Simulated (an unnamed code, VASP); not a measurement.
**One calculation of MgC2, two programs**

```
CELL_PARAMETERS angstrom
3.92426 0.00000 0.00000
0.00000 3.92426 0.00000
0.00000 0.00000 4.95362
ATOMIC_POSITIONS crystal
Mg 0.00000 0.00000 0.50000
Mg 0.50000 0.50000 0.00000
C 0.38766 0.61235 0.50000
C 0.61235 0.38766 0.50000
C 0.88765 0.88765 0.00000
C 0.11235 0.11235 0.00000
```

Alike in both runs: task single point; functional revPBE; dispersion D4; k mesh 7 × 7 × 6; occupations gaussian, width 0.01 eV; no spin polarisation.

|  | VASP | unnamed code |
| --- | --- | --- |
| version | VASP 6.6.1 | unnamed code |
| potentials or method | VASP PAW PBE potentials, release 64 (Mg_sv, C) | unnamed-code PAW |
| plane-wave cutoff (eV) | 840 | 420 |
| valence electrons in the cell | 36 | 36 |

The unnamed code gave:

- gap on the k mesh at the Fermi level (eV): 2.60
- least direct gap on the mesh (eV): 2.98
- pressure (GPa): 4.7
- traceless stress, the component that is largest in VASP (GPa): 0.67
- rms of the force components (eV/Å): 0.369

Task: What did VASP give for the same quantities?

Result: gap on the k mesh at the Fermi level (eV): 2.60; least direct gap on the mesh (eV): 2.99; pressure (GPa): 4.7; traceless stress, the component that is largest in VASP (GPa): 0.49; rms of the force components (eV/Å): 0.425.

VASP's potentials were made for PBE, not for revPBE. Atom by atom the forces differ by 0.056 eV/Å (rms over components).

Noted on the unnamed code's run: odd divisions of the mesh miss points on the zone boundary, where band edges often lie, so the gap on the mesh can be too wide.

Run times:

- unnamed code: 2.6 s of wall time on 2 threads of an Intel Xeon Platinum 8259CL (Skylake/Cascade Lake), started by `dft run input.yaml --threads 2 --pin off --max-ram 5632MiB --backend cpu --events-out ev --progress --plain --runs-dir out`.

Each time is that of a single run on a host shared with other jobs, which can slow it. A run may also have computed things that aren't shown. The unnamed code was a development build. These times show the scale of the cost.
